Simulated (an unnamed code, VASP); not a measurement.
## Hf3SnSe8 in VASP and in the unnamed code

```xyz
12
Lattice="7.1491 -3.8143 0.0000 7.1491 3.8143 0.0000 -0.0036 0.0000 6.5870" Properties=species:S:1:pos:R:3 pbc="T T T"
Hf    7.1491   -1.8829    0.0000
Hf    7.1491    1.8829    0.0000
Hf    7.1473    0.0000    3.2935
Sn   -0.0018    0.0000    3.2935
Se   12.7212    0.0000    1.0517
Se    5.5718    0.0000    1.1031
Se    5.5590   -1.8625    4.4138
Se    5.5590    1.8625    4.4138
Se    8.7357   -1.8625    2.1733
Se    8.7357    1.8625    2.1733
Se    8.7228    0.0000    5.4839
Se    1.5734    0.0000    5.5353
```

Alike in both runs: task single point; functional PBE; k mesh 4 × 4 × 4; occupations gaussian, width 0.1 eV; no spin polarisation.

|  | VASP | unnamed code |
| --- | --- | --- |
| version | VASP 6.6.1 | unnamed code |
| potentials or method | VASP PAW PBE potentials, release 64 (Hf_pv, Sn_d, Se) | scalar-relativistic, plane waves, PAW |
| plane-wave cutoff (eV) | 520 | 420 |
| valence electrons in the cell | 92 | 220 |

```tsv
	VASP	unnamed code	unnamed code less VASP
gap on the k mesh at the Fermi level (eV)	none	none	-
pressure (GPa)	-0.2	0.0	+0.20
rms of the force components (eV/Å)	0.022	0.010	-0.0125
```

Atom by atom the forces differ by 0.018 eV/Å (rms over components). A gap of «none» marks a metal or a gap that the smearing closes. VASP's potentials hold 92 valence electrons a cell and the unnamed code's 220, so a difference there can come from the potentials and not from the codes.

Neither program's run includes spin-orbit coupling.

Time and hardware:

- unnamed code: 20 s of wall time on 4 threads of an Arm Neoverse V2, started by `dft run input.yaml --threads 4 --pin off --max-ram 8192MiB --backend cpu --events-out ev --progress --plain --runs-dir out`.

Each run was timed once on a shared host, so it is rough. A time includes anything else that the run computed. The unnamed code was a development build. These times show the scale of the cost.
